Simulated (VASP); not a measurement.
# SiC (Cc) in VASP: further runs

Runs on SiC. Level: PBE. Tasks: single point.

All numbers are computed with VASP 6.6.1; they aren't measurements. Logs are shortened: lines on timing, memory, paths and dates and some standing lists are left out, and cuts for length are marked.

### Step 1. The cell of the first run

The typed cell holds 32 atoms: a = 6.188 Å, b = 6.188 Å, c = 10.129 Å, α = 90.00°, β = 90.00°, γ = 120.00°.

### Step 2. Single point, PBE

Input file INCAR:

```
SYSTEM = SiC
PREC = Accurate
ENCUT = 600
EDIFF = 1E-6
ISMEAR = -1
SIGMA = 0.01
LREAL = Auto
LASPH = .True.
NELM = 120
ALGO = Normal
ISIF = 2
LWAVE = .False.
LCHARG = .False.
GGA = PE
NBANDS = 86
GGA_COMPAT = .False.
```

Input file KPOINTS:

```
Automatic mesh
0
Gamma
  1 1 1
  0.25 0.25 0.25
```

Input file POSCAR:

```
SiC
1.0
    6.1879230296      0.0000000560      0.0000000000
   -3.0939615633      5.3588985123      0.0000000000
    0.0000000000      0.0000000000     10.1287833600
Si C
16 16
Direct
    0.3345560031      0.1657347391      0.9375825938
    0.1657347391      0.3345560031      0.4375825938
    0.0009730856     -0.0013528576      0.6875852558
   -0.0013528576      0.0009730856      0.1875852558
    0.3345560031      0.6657347391      0.9375825938
    0.1657347391      0.8345560031      0.4375825938
    0.0009730856      0.4986471424      0.6875852558
   -0.0013528576      0.5009730856      0.1875852558
    0.8345560031      0.1657347391      0.9375825938
    0.6657347391      0.3345560031      0.4375825938
    0.5009730856     -0.0013528576      0.6875852558
    0.4986471424      0.0009730856      0.1875852558
    0.8345560031      0.6657347391      0.9375825938
    0.6657347391      0.8345560031      0.4375825938
    0.5009730856      0.4986471424      0.6875852558
    0.4986471424      0.5009730856      0.1875852558
    0.3351524243      0.1645612033      0.7501249659
    0.1645612033      0.3351524243      0.2501249659
   -0.0001747041      0.0005501062      0.5007061845
    0.0005501062     -0.0001747041      0.0007061845
    0.3351524243      0.6645612033      0.7501249659
    0.1645612033      0.8351524243      0.2501249659
   -0.0001747041      0.5005501062      0.5007061845
    0.0005501062      0.4998252959      0.0007061845
    0.8351524243      0.1645612033      0.7501249659
    0.6645612033      0.3351524243      0.2501249659
    0.4998252959      0.0005501062      0.5007061845
    0.5005501062     -0.0001747041      0.0007061845
    0.8351524243      0.6645612033      0.7501249659
    0.6645612033      0.8351524243      0.2501249659
    0.4998252959      0.5005501062      0.5007061845
    0.5005501062      0.4998252959      0.0007061845
```

Potentials or basis: VASP PAW PBE potentials, release 64 (Si, C).

Launch:

```
$ cat potpaw_PBE.64/Si/POTCAR potpaw_PBE.64/C/POTCAR > POTCAR
$ mpirun -np 1 vasp_std > vasp.out
```

OUTCAR:

```text
SYSTEM = SiC
   PREC = Accurate
   ENCUT = 600
   EDIFF = 1E-6
   ISMEAR = -1
   LREAL = Auto
   LASPH = .True.
   NELM = 120
   ISIF = 2
   GGA = PE

 ion  position               nearest neighbor table
   1  0.335  0.166  0.938-  28 1.89  17 1.90  20 1.90  32 1.90  12 3.09   9 3.09   9 3.09  13 3.09
                            13 3.09   5 3.09   5 3.09  15 3.10  11 3.10   3 3.10  16 3.10   4 3.11
   2  0.166  0.335  0.438-  23 1.89  18 1.90  19 1.90  31 1.90   7 3.09  10 3.09  10 3.09  14 3.09
                            14 3.09   6 3.09   6 3.09  16 3.10   8 3.10   4 3.10  15 3.10   3 3.11
   3  0.001  0.999  0.688-  25 1.89  19 1.89  29 1.90  17 1.90   6 3.09  11 3.09  11 3.09  15 3.09
                            15 3.09   7 3.09   7 3.09  13 3.10   9 3.10   1 3.10  14 3.10   2 3.11
   4  0.999  0.001  0.188-  22 1.89  20 1.89  30 1.90  18 1.90   9 3.09  12 3.09  12 3.09  16 3.09
                            16 3.09   8 3.09   8 3.09  14 3.10   6 3.10   2 3.10  13 3.10   1 3.11
   5  0.335  0.666  0.938-  32 1.89  21 1.90  24 1.90  28 1.90  16 3.09  13 3.09  13 3.09   9 3.09
                             9 3.09   1 3.09   1 3.09  11 3.10  15 3.10   7 3.10  12 3.10   8 3.11
   6  0.166  0.835  0.438-  19 1.89  22 1.90  23 1.90  27 1.90   3 3.09  14 3.09  14 3.09  10 3.09
                            10 3.09   2 3.09   2 3.09  12 3.10   4 3.10   8 3.10  11 3.10   7 3.11
   7  0.001  0.499  0.688-  29 1.89  23 1.89  25 1.90  21 1.90   2 3.09  15 3.09  15 3.09  11 3.09
                            11 3.09   3 3.09   3 3.09   9 3.10  13 3.10   5 3.10  10 3.10   6 3.11
   8  0.999  0.501  0.188-  18 1.89  24 1.89  26 1.90  22 1.90  13 3.09  16 3.09  16 3.09  12 3.09
                            12 3.09   4 3.09   4 3.09  10 3.10   2 3.10   6 3.10   9 3.10   5 3.11
   9  0.835  0.166  0.938-  20 1.89  25 1.90  28 1.90  24 1.90   4 3.09   1 3.09   1 3.09   5 3.09
[... 38 lines left out ...]
 A1 = (   6.1879230296,   0.0000000560,   0.0000000000)
 A2 = (  -3.0939615633,   5.3588985123,   0.0000000000)
 A3 = (   0.0000000000,   0.0000000000,  10.1287833600)

Analysis of symmetry for initial positions (statically):
=====================================================================
 Subroutine PRICEL returns following result:

  LATTYP: Found a hexagonal cell.
 ALAT       =     3.0939615148
 C/A-ratio  =     3.2737263575

  Lattice vectors:

 A1 = (   3.0939615148,   0.0000000280,   0.0000000000)
 A2 = (  -1.5469807817,   2.6794492561,   0.0000000000)
 A3 = (   0.0000000000,   0.0000000000,  10.1287833600)

   4 primitive cells build up your supercell.

 Routine SETGRP: Setting up the symmetry group for a
 hexagonal supercell.

 Subroutine GETGRP returns: Found  2 space group operations
 (whereof  1 operations were pure point group operations)
 out of a pool of 24 trial point group operations.

The static configuration has the point symmetry C_1 .
 The point group associated with its full space group is C_1h.

Analysis of symmetry for dynamics (positions and initial velocities):
=====================================================================
 Subroutine PRICEL returns following result:

  LATTYP: Found a hexagonal cell.
 ALAT       =     3.0939615148
 C/A-ratio  =     3.2737263575

  Lattice vectors:

 A1 = (   3.0939615148,   0.0000000280,   0.0000000000)
 A2 = (  -1.5469807817,   2.6794492561,   0.0000000000)
 A3 = (   0.0000000000,   0.0000000000,  10.1287833600)

   4 primitive cells build up your supercell.

 Routine SETGRP: Setting up the symmetry group for a
 hexagonal supercell.

 Subroutine GETGRP returns: Found  2 space group operations
 (whereof  1 operations were pure point group operations)
 out of a pool of 24 trial point group operations.

The dynamic configuration has the point symmetry C_1 .
 The point group associated with its full space group is C_1h.

 Subroutine INISYM returns: Found  2 space group operations
 (whereof  1 operations are pure point group operations),
 and found     4 'primitive' translations

----------------------------------------------------------------------------------------

                                     Primitive cell

  volume of cell :      83.9688

  direct lattice vectors                    reciprocal lattice vectors
     3.093961515  0.000000028  0.000000000     0.323210224  0.186605514  0.000000000
    -1.546980782  2.679449256  0.000000000    -0.000000003  0.373211022  0.000000000
     0.000000000  0.000000000 10.128783360     0.000000000  0.000000000  0.098728541

  length of vectors
     3.093961515  3.093961515 10.128783360     0.373211022  0.373211022  0.098728541

  position of ions in fractional coordinates (direct lattice)
     0.669112006  0.331469478  0.937582594
     0.331469478  0.669112006  0.437582594
     0.001946171  0.997294285  0.687585256
     0.997294285  0.001946171  0.187585256
     0.670304849  0.329122407  0.750124966
     0.329122407  0.670304849  0.250124966
     0.999650592  0.001100212  0.500706184
     0.001100212  0.999650592  0.000706184

  ion indices of the primitive-cell ions
   primitive index   ion index
                 1           1
                 2           2
                 3          11
                 4          12
                 5          17
                 6          18
                 7          27
                 8          28

----------------------------------------------------------------------------------------

 KPOINTS: Automatic mesh

Automatic generation of k-mesh.
 Grid dimensions read from file:
 generate k-points for:    1    1    1

 Generating k-lattice:

  Cartesian coordinates                     Fractional coordinates (reciprocal lattice)
     0.161605112  0.093302757  0.000000000     1.000000000  0.000000000  0.000000000
    -0.000000002  0.186605511  0.000000000    -0.000000000  1.000000000  0.000000000
     0.000000000  0.000000000  0.098728541     0.000000000  0.000000000  1.000000000

  Length of vectors
     0.186605511  0.186605511  0.098728541

  Shift w.r.t. Gamma in fractional coordinates (k-lattice)
     0.250000000  0.250000000  0.250000000

 Subroutine IBZKPT returns following result:
 ===========================================

 Found      4 irreducible k-points:

 Following reciprocal coordinates:
            Coordinates               Weight
  0.250000  0.250000  0.250000      2.000000
 -0.250000  0.500000  0.250000      4.000000
  0.500000  0.250000  0.250000      4.000000
 -0.250000 -0.250000  0.250000      2.000000
   k-points           NKPTS =      4   k-points in BZ     NKDIM =      4   number of bands    NBANDS=     86
   number of dos      NEDOS =    301   number of ions     NIONS =     32
   total plane-waves  NPLWV = 210000
   dimension x,y,z NGX =    50 NGY =   50 NGZ =   84
   dimension x,y,z NGXF=   100 NGYF=  100 NGZF=  168
   ions per type =              16  16
   NGX,Y,Z   is equivalent  to a cutoff of  13.43, 13.43, 13.79 a.u.
   NGXF,Y,Z  is equivalent  to a cutoff of  26.87, 26.87, 27.57 a.u.
 SYSTEM =  SiC
   PREC   = accura    normal or accurate (medium, high low for compatibility)
   ISTART =      0    job   : 0-new  1-cont  2-samecut
   ICHARG =      2    charge: 1-file 2-atom 10-const
   ISPIN  =      1    spin polarized calculation?
   LNONCOLLINEAR =      F non collinear calculations
   LSORBIT =      F    spin-orbit coupling
   LASPH  =      T    aspherical Exc in radial PAW
   ENCUT  =  600.0 eV  44.10 Ry    6.64 a.u.  12.36 12.36 20.23*2*pi/ulx,y,z
   NELM   =    120;   NELMIN=  2; NELMDL= -5     # of ELM steps
   EDIFF  = 0.1E-05   stopping-criterion for ELM
   LREAL  =      T    real-space projection
   EDIFFG = 0.1E-04   stopping-criterion for IOM
   NSW    =      0    number of steps for IOM
   IBRION =     -1    ionic relax: 0-MD 1-quasi-New 2-CG
   NFREE  =      0    steps in history (QN), initial steepest desc. (CG)
   ISIF   =      2    stress and relaxation
   ISYM   =      2    0-nonsym 1-usesym 2-fastsym
   POTIM  = 0.5000    time-step for ionic-motion
   TEBEG  =    0.0;   TEEND  =   0.0 temperature during run
   PSTRESS=    0.0 pullay stress
   NELECT =     128.0000    total number of electrons
   NUPDOWN=      -1.0000    fix difference up-down
   EMIN   =  10.00;   EMAX   =-10.00  energy-range for DOS
   EFERMI =   0.00;   METHOD = LEGACY
   ISMEAR =    -1;   SIGMA  =   0.01  broadening in eV -4-tet -1-fermi 0-gaus
   EFERMI_NEDOS =   21; number of points for ismear=-14 and -15
   IALGO  =     38    algorithm
   IMIX   =      4    mixing-type and parameters
     AMIX     =   0.40;   BMIX     =  1.00
     AMIX_MAG =   1.60;   BMIX_MAG =  1.00
  volume/ion in A,a.u.               =      10.50        70.83
  Fermi-wavevector in a.u.,A,eV,Ry     =   1.186913  2.242940 19.167379  1.408763
  Thomas-Fermi vector in A             =   2.323076
   LORBIT       =      0    0 simple, 1 ext, 2 COOP (PROOUT), +10 PAW based schemes
   GGA     = PE    functional components
   LHFCALC =     F    Hartree Fock is set to
   AEXX    =    0.0000 exact exchange contribution
   IVDW    =     0    specifies the selected vdW correction
   LEPSILON=     F    determine dielectric tensor
   LRPA    =     F    only Hartree local field effects (RPA)
 non-spin polarized calculation
  energy-cutoff  :      600.00
  volume of cell :      335.88
 maximum number of plane-waves:     11200
 NGX is ok and might be reduce to    50

 number of electron     127.9999999 magnetization

 Free energy of the ion-electron system (eV)
  ---------------------------------------------------
  ext. energy  EPLUGINS =         0.00000000
  ---------------------------------------------------
  free energy    TOTEN  =      -247.06598949 eV

  energy without entropy =     -247.06598949  energy(sigma->0) =     -247.06598949

 E-fermi :   7.6377     XC(G=0): -11.3090

 val. band max:        7.3494520736   @ k =  -0.2500  -0.2500   0.2500
 cond. band min:      11.5239661923   @ k =  -0.2500   0.5000   0.2500
 fundamental gap:      4.1745141186
 Fermi energy:         7.6376892658

 k-point     1 :       0.2500    0.2500    0.2500
  band No.  band energies     occupation
      1      -6.5316      2.00000
      2      -5.9497      2.00000
      3      -5.5244      2.00000
      4      -5.5244      2.00000
      5      -4.9714      2.00000
      6      -4.9714      2.00000
[... 305 lines left out ...]
     75      13.5190      0.00000
     76      13.5952      0.00000
 [bands above 76 left out]

------------------------ aborting loop because EDIFF is reached ----------------------------------------

  FORCE on cell =-STRESS in cart. coord.  units (eV):
  Direction    XX          YY          ZZ          XY          YZ          ZX
  --------------------------------------------------------------------------------------
  -------------------------------------------------------------------------------------
  Total       -6.2246176     -7.5939225      5.2097246     -1.1858528     -0.0174592     -0.0100801
  in kB      -29.6924160    -36.2242182     24.8512150     -5.6567064     -0.0832831     -0.0480836
  external PRESSURE =     -13.6884731 kB  Pullay stress =       0.0000000 kB

 VOLUME and BASIS-vectors are now :
 -----------------------------------------------------------------------------
  energy-cutoff  :      600.00
  volume of cell :      335.88
      direct lattice vectors                 reciprocal lattice vectors
     6.187923030  0.000000056  0.000000000     0.161605112  0.093302757  0.000000000
    -3.093961563  5.358898512  0.000000000    -0.000000002  0.186605511  0.000000000
     0.000000000  0.000000000 10.128783360     0.000000000  0.000000000  0.098728541

 POSITION                                       TOTAL-FORCE (eV/Angst)
 -----------------------------------------------------------------------------------
      1.55743      0.88816      9.49657        -0.093330      0.053114     -0.007661
     -0.00955      1.79285      4.43218         0.092663     -0.054269     -0.007661
     -3.08375      5.35165      6.96440         0.081061     -0.034427     -0.019785
      6.17654      0.00521      1.90001        -0.070346      0.052987     -0.019785
      0.01045      3.56760      9.49657        -0.093330      0.053114     -0.007661
     -1.55653      4.47230      4.43218         0.092663     -0.054269     -0.007661
[... 24 lines left out ...]
      1.54420      2.68240      5.07154        -0.073912      0.031349      0.013319
      1.55093      2.67851      0.00715         0.064104     -0.048335      0.013319
 -----------------------------------------------------------------------------------
    total drift:                               -0.000572     -0.000991      0.026977

  FREE ENERGIE OF THE ION-ELECTRON SYSTEM (eV)
  ---------------------------------------------------
  free  energy   TOTEN  =      -247.0659894875 eV

  energy  without entropy=     -247.0659894875  energy(sigma->0) =     -247.06598949
```

Wall time 5.5 min (1 thread of Intel Xeon 8481C, shared host); peak memory 0.49 GiB.

Results:

| Property | Result |
| --- | --- |
| Free energy | -247.0660 eV |
| Pressure | -1.4 GPa |
| Largest force | 0.174 eV/Å |
| Band gap on the k mesh | 4.17 eV |

Forces on the atoms (eV/Å):
```
Si  -0.093  0.053 -0.008
Si   0.093 -0.054 -0.008
Si   0.081 -0.034 -0.020
Si  -0.070  0.053 -0.020
Si  -0.093  0.053 -0.008
Si   0.093 -0.054 -0.008
Si   0.081 -0.034 -0.020
Si  -0.070  0.053 -0.020
Si  -0.093  0.053 -0.008
Si   0.093 -0.054 -0.008
Si   0.081 -0.034 -0.020
Si  -0.070  0.053 -0.020
Si  -0.093  0.053 -0.008
Si   0.093 -0.054 -0.008
Si   0.081 -0.034 -0.020
Si  -0.070  0.053 -0.020
C   -0.150  0.087  0.014
C    0.150 -0.087  0.014
C   -0.074  0.031  0.013
C    0.064 -0.048  0.013
C   -0.150  0.087  0.014
C    0.150 -0.087  0.014
C   -0.074  0.031  0.013
C    0.064 -0.048  0.013
C   -0.150  0.087  0.014
C    0.150 -0.087  0.014
C   -0.074  0.031  0.013
C    0.064 -0.048  0.013
C   -0.150  0.087  0.014
C    0.150 -0.087  0.014
C   -0.074  0.031  0.013
C    0.064 -0.048  0.013
```

Stress tensor (GPa, compression positive):
```
-2.97 -0.57  0.00
-0.57 -3.62 -0.01
 0.00 -0.01  2.49
```

Levels at points of the mesh, in eV from the valence-band top:
```
           k point  band 62  band 63  band 64  band 65  band 66  band 67
(0.25, 0.25, 0.25)    -0.55    -0.34     0.00     4.21     4.26     4.63
```

Caveat: the k points lie up to 0.59 Å⁻¹ apart; a shifted mesh leaves out Γ, where band edges can lie. A k mesh can miss the band edges.

### Step 3. Single point, PBE

Input file INCAR:

```
PREC = Accurate ; ENCUT = 600
EDIFF = 1E-6 ; ISMEAR = -1
SIGMA = 0.01 ; LREAL = False
LASPH = True ; NELM = 120
ALGO = Normal ; ISIF = 2
LWAVE = False ; LCHARG = False
GGA = PE ; NBANDS = 26
GGA_COMPAT = False
```

Input file KPOINTS:

```
Automatic mesh
0
Gamma
  2 2 1
  0.25 0.25 0.25
```

Input file POSCAR:

```
SiC
1.0
    3.0939615148      0.0000000280      0.0000000000
   -1.5469807816      2.6794492562      0.0000000000
    0.0000000000      0.0000000000     10.1287833600
Si C
4 4
Direct
    0.6691120062      0.3314694782      0.9375825938
    0.3314694782      0.6691120062      0.4375825938
    0.0019461712      0.9972942848      0.6875852558
    0.9972942848      0.0019461712      0.1875852558
    0.6703048487      0.3291224066      0.7501249659
    0.3291224066      0.6703048487      0.2501249659
    0.0011002125      0.9996505918      0.0007061845
    0.9996505918      0.0011002125      0.5007061845
```

Potentials or basis: VASP PAW PBE potentials, release 64 (Si, C).

Launch:

```
$ cat potpaw_PBE.64/Si/POTCAR potpaw_PBE.64/C/POTCAR > POTCAR
$ mpirun -np 1 vasp_std > vasp.out
```

Wall time 35 s (1 thread of Intel Xeon (Emerald Rapids), shared host); peak memory 0.24 GiB.

The run converged. Its results:

- Free energy: -61.7645 eV
- Pressure: -1.4 GPa
- Largest force: 0.174 eV/Å
- Band gap on the k mesh: 4.17 eV (least direct gap 5.17 eV)

Forces on the atoms (eV/Å):
```
Si  -0.096  0.055 -0.013
Si   0.095 -0.056 -0.013
Si   0.082 -0.035 -0.016
Si  -0.072  0.054 -0.016
C   -0.150  0.086  0.015
C    0.150 -0.087  0.015
C    0.065 -0.049  0.014
C   -0.075  0.032  0.014
```

Stress tensor (GPa, compression positive):
```
-2.96 -0.57  0.00
-0.57 -3.62 -0.01
 0.00 -0.01  2.50
```

Levels at points of the mesh, in eV from the valence-band top:
| k point | band 12 | band 13 | band 14 | band 15 | band 16 | band 17 | band 18 | band 19 | band 20 | band 21 |
| --- | --- | --- | --- | --- | --- | --- | --- | --- | --- | --- |
| (0.12, 0.12, 0.25) | -1.25 | -1.14 | -0.88 | -0.34 | 0.00 | 5.74 | 6.08 | 6.17 | 6.61 | 7.42 |

Caveat: the k points lie up to 0.59 Å⁻¹ apart; a shifted mesh leaves out Γ, where band edges can lie. A k mesh can miss the band edges.
